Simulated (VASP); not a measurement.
Input of a VASP 6.6.1 run:

File INCAR:

```
PREC     = Accurate       # precision mode
ENCUT    = 500            # plane-wave cutoff, eV
EDIFF    = 1E-6           # SCF threshold, eV
ISMEAR   = 0              # smearing method
SIGMA    = 0.15           # smearing width, eV
LREAL    = F              # projectors in reciprocal space
LASPH    = T              # aspherical terms in the spheres
NELM     = 120            # most SCF steps
ALGO     = Normal         # electronic algorithm
ISIF     = 2              # what is computed and relaxed
LWAVE    = F              # write WAVECAR
LCHARG   = F              # write CHGCAR
GGA      = PE             # functional
NBANDS   = 43             # bands
GGA_COMPAT= F
```

File KPOINTS:

```
regular mesh
0
Gamma
  3 3 2
```

Contents of POSCAR:

```
In2SiH2
1.0
    4.7762099878      0.0000000000      0.0000000000
    0.0000000000      4.7762099878      0.0000000000
    0.0000000000      0.0000000000      7.7626930884
In Si H
4 2 4
Direct
    0.0000000000      0.5000000000      0.0030361099
    0.5000000000      0.0000000000      0.9969638901
    0.5000000000      0.5000000000      0.5000000000
    0.0000000000      0.0000000000      0.5000000000
    0.0000000000      0.5000000000      0.6736913245
    0.5000000000      0.0000000000      0.3263086755
    0.0000000000      0.5000000000      0.2296516381
    0.5000000000      0.0000000000      0.7703483619
    0.5000000000      0.5000000000      0.0000000000
    0.0000000000      0.0000000000      0.0000000000
```

Potentials or basis: VASP PAW PBE potentials, release 64 (In_d, Si, H).

The run is started by

```console
$ cat potpaw_PBE.64/In_d/POTCAR potpaw_PBE.64/Si/POTCAR potpaw_PBE.64/H/POTCAR > POTCAR
$ mpirun -np 1 vasp_std > vasp.out
```

Task: What does it give for the pressure?

Result: 0.0 GPa.

Task: What does it give for the largest force?

Result: 0.059 eV/Å.

Forces in eV/Å, atoms in the order of the input:
```
In   0.000  0.000  0.059
In   0.000  0.000 -0.059
In   0.000  0.000  0.000
In   0.000  0.000  0.000
Si   0.000  0.000 -0.048
Si   0.000  0.000  0.048
H    0.000  0.000 -0.042
H    0.000  0.000  0.042
H    0.000  0.000  0.000
H    0.000  0.000  0.000
```

Caveat: the k points lie up to 0.44 Å⁻¹ apart.

The PBE single point behind this (10 atoms in its input) took 43 s (wall time) on one MPI rank of Intel Xeon (Emerald Rapids). The host was shared with other jobs.
